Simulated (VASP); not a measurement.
# PbS2 (I4/mcm) in VASP: further runs

Runs on PbS2. Level: LDA. Tasks: single point.

All numbers are computed with VASP 6.6.1; they aren't measurements. Logs are shortened: lines on timing, memory, paths and dates and some standing lists are left out, and cuts for length are marked.

## Step 1: The cell of the first run

The structure is tetragonal, space group I4/mcm (No. 140). Conventional cell: a = 6.231 Å, b = 6.231 Å, c = 7.653 Å, α = 90.00°, β = 90.00°, γ = 90.00°. Within 4.1 Å of Pb (site symmetry 422) lie 8 S at 3.14 Å and 2 Pb at 3.83 Å. Within 2.8 Å of S (site symmetry m2m) lie 1 S at 2.10 Å.

## Step 2: Single point, LDA

Input file INCAR:

```
SYSTEM = PbS2
PREC     = Accurate       ! precision mode
ENCUT    = 520            ! plane-wave cutoff, eV
EDIFF    = 1E-6           ! SCF threshold, eV
ISMEAR   = -1             ! smearing method
SIGMA    = 0.1            ! smearing width, eV
LREAL    = .False.        ! projectors in reciprocal space
LASPH    = .True.         ! aspherical terms in the spheres
NELM     = 60             ! most SCF steps
ALGO     = Normal         ! electronic algorithm
ISIF     = 2              ! what is computed and relaxed
LWAVE    = .False.        ! write WAVECAR
LCHARG   = .False.        ! write CHGCAR
NBANDS   = 35             ! bands
```

Input file KPOINTS:

```
Automatic mesh
0
Gamma
  6 6 6
  0 0 0
```

Input file POSCAR:

```
PbS2
1.0
   -3.1154319047      3.1154319047      3.8262961328
    3.1154319047     -3.1154319047      3.8262961328
    3.1154319047      3.1154319047     -3.8262961328
Pb S
2 4
Direct
    0.7500000000      0.7500000000      0.0000000000
    0.2500000000      0.2500000000      0.0000000000
    0.1190319700      0.6190319700      0.7380639500
    0.8809680200      0.3809680300      0.2619360500
    0.6190319700      0.8809680200      0.5000000000
    0.3809680300      0.1190319700      0.5000000000
```

Potentials or basis: VASP PAW LDA potentials, release 64 (Pb_d, S).

Run with:

```console
$ cat potpaw_LDA.64/Pb_d/POTCAR potpaw_LDA.64/S/POTCAR > POTCAR
$ mpirun -np 1 vasp_std > vasp.out
```

OUTCAR:

```text
SYSTEM = PbS2
   PREC = Accurate
   ENCUT = 520
   EDIFF = 1E-6
   ISMEAR = -1
   LREAL = .False.
   LASPH = .True.
   NELM = 60
   ISIF = 2

 ion  position               nearest neighbor table
   1  0.750  0.750  0.000-   4 3.14   5 3.14   3 3.14   6 3.14   6 3.14   3 3.14   5 3.14   4 3.14
                             2 3.83   2 3.83
   2  0.250  0.250  0.000-   4 3.14   5 3.14   3 3.14   6 3.14   6 3.14   3 3.14   5 3.14   4 3.14
                             1 3.83   1 3.83
   3  0.119  0.619  0.738-   4 2.10   2 3.14   1 3.14   2 3.14   1 3.14
   4  0.881  0.381  0.262-   3 2.10   2 3.14   1 3.14   1 3.14   2 3.14
   5  0.619  0.881  0.500-   6 2.10   1 3.14   2 3.14   1 3.14   2 3.14
   6  0.381  0.119  0.500-   5 2.10   2 3.14   1 3.14   2 3.14   1 3.14

  LATTYP: Found a body centered tetragonal cell.
 ALAT       =     6.2308638094
 C/A-ratio  =     1.2281751776

  Lattice vectors:

 A1 = (  -3.1154319047,   3.1154319047,   3.8262961328)
 A2 = (   3.1154319047,  -3.1154319047,   3.8262961328)
 A3 = (   3.1154319047,   3.1154319047,  -3.8262961328)

Analysis of symmetry for initial positions (statically):
=====================================================================
 Subroutine PRICEL returns:
 Original cell was already a primitive cell.

 Routine SETGRP: Setting up the symmetry group for a
 body centered tetragonal supercell.

 Subroutine GETGRP returns: Found 16 space group operations
 (whereof  8 operations were pure point group operations)
 out of a pool of 16 trial point group operations.

The static configuration has the point symmetry C_4h.
 The point group associated with its full space group is D_4h.

Analysis of symmetry for dynamics (positions and initial velocities):
=====================================================================
 Subroutine PRICEL returns:
 Original cell was already a primitive cell.

 Routine SETGRP: Setting up the symmetry group for a
 body centered tetragonal supercell.

 Subroutine GETGRP returns: Found 16 space group operations
 (whereof  8 operations were pure point group operations)
 out of a pool of 16 trial point group operations.

The dynamic configuration has the point symmetry C_4h.
 The point group associated with its full space group is D_4h.

 Subroutine INISYM returns: Found 16 space group operations
 (whereof  8 operations are pure point group operations),
 and found     1 'primitive' translations

----------------------------------------------------------------------------------------
[... 99 lines left out ...]
   ENCUT  =  520.0 eV  38.22 Ry    6.18 a.u.  10.85 10.85 10.85*2*pi/ulx,y,z
   NELM   =     60;   NELMIN=  2; NELMDL= -5     # of ELM steps
   EDIFF  = 0.1E-05   stopping-criterion for ELM
   LREAL  =      F    real-space projection
   EDIFFG = 0.1E-04   stopping-criterion for IOM
   NSW    =      0    number of steps for IOM
   IBRION =     -1    ionic relax: 0-MD 1-quasi-New 2-CG
   NFREE  =      0    steps in history (QN), initial steepest desc. (CG)
   ISIF   =      2    stress and relaxation
   ISYM   =      2    0-nonsym 1-usesym 2-fastsym
   POTIM  = 0.5000    time-step for ionic-motion
   TEBEG  =    0.0;   TEEND  =   0.0 temperature during run
   PSTRESS=    0.0 pullay stress
   NELECT =      52.0000    total number of electrons
   NUPDOWN=      -1.0000    fix difference up-down
   EMIN   =  10.00;   EMAX   =-10.00  energy-range for DOS
   EFERMI =   0.00;   METHOD = LEGACY
   ISMEAR =    -1;   SIGMA  =   0.10  broadening in eV -4-tet -1-fermi 0-gaus
   EFERMI_NEDOS =   21; number of points for ismear=-14 and -15
   IALGO  =     38    algorithm
   IMIX   =      4    mixing-type and parameters
     AMIX     =   0.40;   BMIX     =  1.00
     AMIX_MAG =   1.60;   BMIX_MAG =  1.00
  volume/ion in A,a.u.               =      24.76       167.08
  Fermi-wavevector in a.u.,A,eV,Ry     =   1.153766  2.180301 18.111736  1.331175
  Thomas-Fermi vector in A             =   2.290407
   LORBIT       =      0    0 simple, 1 ext, 2 COOP (PROOUT), +10 PAW based schemes
   GGA     = CA    functional components
   LHFCALC =     F    Hartree Fock is set to
   AEXX    =    0.0000 exact exchange contribution
   IVDW    =     0    specifies the selected vdW correction
   LEPSILON=     F    determine dielectric tensor
   LRPA    =     F    only Hartree local field effects (RPA)
 non-spin polarized calculation
  energy-cutoff  :      520.00
  volume of cell :      148.55
 maximum number of plane-waves:      4027
 NGX is ok and might be reduce to    48

 number of electron      52.0000002 magnetization

 Free energy of the ion-electron system (eV)
  ---------------------------------------------------
  ext. energy  EPLUGINS =         0.00000000
  ---------------------------------------------------
  free energy    TOTEN  =       -28.93929581 eV

  energy without entropy =      -28.93136226  energy(sigma->0) =      -28.93532903

 E-fermi :   5.3432     XC(G=0):  -9.9134

 val. band max:        5.3312258697   @ k =   0.5000   0.5000   0.5000
 cond. band min:       5.4719281944   @ k =   0.5000   0.5000   0.3333
 fundamental gap:      0.1407023247
 Fermi energy:         5.3432103679

 k-point     1 :       0.0000    0.0000    0.0000
  band No.  band energies     occupation
      1     -11.8732      2.00000
      2     -11.8550      2.00000
      3     -11.8550      2.00000
      4     -11.8208      2.00000
      5     -11.7888      2.00000
      6     -11.7753      2.00000
[... 901 lines left out ...]
     34       9.6528      0.00000
     35      10.9155      0.00000

 [... further k-points ...]
[... 5 lines left out ...]
  --------------------------------------------------------------------------------------
  -------------------------------------------------------------------------------------
  Total       -5.5158347     -5.5158347     -4.7663750      0.0000000      0.0000000      0.0000000
  in kB      -59.4903782    -59.4903782    -51.4071698      0.0000000      0.0000000      0.0000000
  external PRESSURE =     -56.7959754 kB  Pullay stress =       0.0000000 kB

 VOLUME and BASIS-vectors are now :
 -----------------------------------------------------------------------------
  energy-cutoff  :      520.00
  volume of cell :      148.55
      direct lattice vectors                 reciprocal lattice vectors
    -3.115431905  3.115431905  3.826296133     0.000000000  0.160491391  0.130674674
     3.115431905 -3.115431905  3.826296133     0.160491391  0.000000000  0.130674674
     3.115431905  3.115431905 -3.826296133     0.160491391  0.160491391  0.000000000

 POSITION                                       TOTAL-FORCE (eV/Angst)
 -----------------------------------------------------------------------------------
      0.00000      0.00000      5.73944        -0.000000     -0.000000      0.000000
      0.00000      0.00000      1.91315        -0.000000     -0.000000      0.000000
      3.85710      0.74167     -0.00000        -0.118914     -0.118914     -0.000000
     -0.74167      2.37376      3.82630         0.118914      0.118914      0.000000
      2.37376      0.74167      3.82630         0.118914     -0.118914      0.000000
      0.74167      2.37376      0.00000        -0.118914      0.118914     -0.000000
 -----------------------------------------------------------------------------------
    total drift:                               -0.000000      0.000000      0.000043

  FREE ENERGIE OF THE ION-ELECTRON SYSTEM (eV)
  ---------------------------------------------------
  free  energy   TOTEN  =       -28.9392958101 eV

  energy  without entropy=      -28.9313622584  energy(sigma->0) =      -28.93532903
```

OSZICAR:

```text
N       E                     dE             d eps       ncg     rms          rms(c)
DAV:   1     0.533596679142E+03    0.53360E+03   -0.23517E+04  2100   0.151E+03
DAV:   2     0.414652522846E+02   -0.49213E+03   -0.47279E+03  2182   0.394E+02
DAV:   3    -0.259471142310E+02   -0.67412E+02   -0.65435E+02  2866   0.160E+02
DAV:   4    -0.296279370509E+02   -0.36808E+01   -0.36464E+01  2528   0.382E+01
DAV:   5    -0.297858897099E+02   -0.15795E+00   -0.15783E+00  2917   0.853E+00    0.133E+01
DAV:   6    -0.290134954756E+02    0.77239E+00   -0.11548E+00  2995   0.850E+00    0.769E+00
DAV:   7    -0.289489390991E+02    0.64556E-01   -0.42524E-01  2533   0.281E+00    0.320E+00
DAV:   8    -0.289412281207E+02    0.77110E-02   -0.83409E-02  2954   0.210E+00    0.906E-01
DAV:   9    -0.289392455707E+02    0.19825E-02   -0.88225E-03  2930   0.704E-01    0.126E-01
DAV:  10    -0.289392820360E+02   -0.36465E-04   -0.87536E-04  2387   0.132E-01    0.694E-02
DAV:  11    -0.289393077963E+02   -0.25760E-04   -0.19548E-04  3047   0.971E-02    0.647E-02
DAV:  12    -0.289392952910E+02    0.12505E-04   -0.53087E-05  2983   0.533E-02    0.768E-03
DAV:  13    -0.289392958101E+02   -0.51904E-06   -0.40430E-06  2027   0.124E-02
   1 F= -.28939296E+02 E0= -.28935329E+02  d E =-.793355E-02
```

Run time: 2.9 min. Hardware: 1 thread of Intel Xeon 8481C, shared host; peak memory 0.32 GiB.

What came out:

```yaml
Free_energy: -28.9393 eV
Pressure: -5.7 GPa
Largest_force: 0.168 eV/Å
Band_gap_on_the_k_mesh: 0.14 eV (least direct gap 0.57 eV)
```

Forces in eV/Å, atoms in the order of the input:
```
Pb   0.000  0.000  0.000
Pb   0.000  0.000  0.000
S   -0.119 -0.119  0.000
S    0.119  0.119  0.000
S    0.119 -0.119  0.000
S   -0.119  0.119  0.000
```

Stress tensor (GPa, compression positive):
```
-5.95  0.00  0.00
 0.00 -5.95  0.00
 0.00  0.00 -5.14
```

Caveat: the cell stands under tension; spin-orbit coupling is left out, which moves the levels of the heavy elements.

(Continued in part 2 of 2.)
